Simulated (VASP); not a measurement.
A run of VASP 6.6.1 is set up as follows.

File INCAR:

```
PREC = Accurate
ENCUT = 520
EDIFF = 1E-6
ISMEAR = 0
SIGMA = 0.1
LREAL = False
LASPH = True
NELM = 80
ALGO = Normal
ISIF = 2
LWAVE = False
LCHARG = False
GGA = PE
NBANDS = 45
```

File KPOINTS:

```
Automatic mesh
0
Gamma
  4 2 2
```

The input POSCAR:

```
ScSbS3
1.0
    1.9007447045     -3.2964745696      0.0033703554
   -5.6329133486     -3.2562330583     -0.0411122774
   -0.0337463256     -0.0088363780     -9.7889830356
Sc Sb S
2 2 6
Direct
    0.4996066562      0.8309849308      0.3910596690
   -0.0017540022      0.3306398455      0.3906750336
    0.0020607962      0.6668399305      1.0147728663
    0.5029007351      0.1666103937      1.0123665916
   -0.0033441697      1.0002515617      0.2230199178
    0.4988626199      0.5009780146      0.2229659611
    0.0002979900      1.0042005905      0.8568883978
    0.5023851093      0.5037615487      0.8576143884
   -0.0000647606      0.6643696082      0.5154535485
    0.4990490257      0.1646969091      0.5151836258
```

Potentials or basis: VASP PAW PBE potentials, release 64 (Sc_sv, Sb, S).

Command:

```console
$ cat potpaw_PBE.64/Sc_sv/POTCAR potpaw_PBE.64/Sb/POTCAR potpaw_PBE.64/S/POTCAR > POTCAR
$ mpirun -np 1 vasp_std > vasp.out
```

Question: Estimate the largest force.

Answer: 0.043 eV/Å.

Question: What does it give for the pressure?

Answer: 0.0 GPa.

Stress tensor (GPa, compression positive):
```
-0.02  0.00 -0.05
 0.00 -0.04  0.03
-0.05  0.03  0.00
```

Caveat: the k points lie up to 0.48 Å⁻¹ apart.

Run time: the PBE single point behind this (10 atoms in its input) took 83 s (wall time) on one MPI rank of Intel Xeon 6975P-C (Granite Rapids). The host was shared with other jobs, which can slow a run.
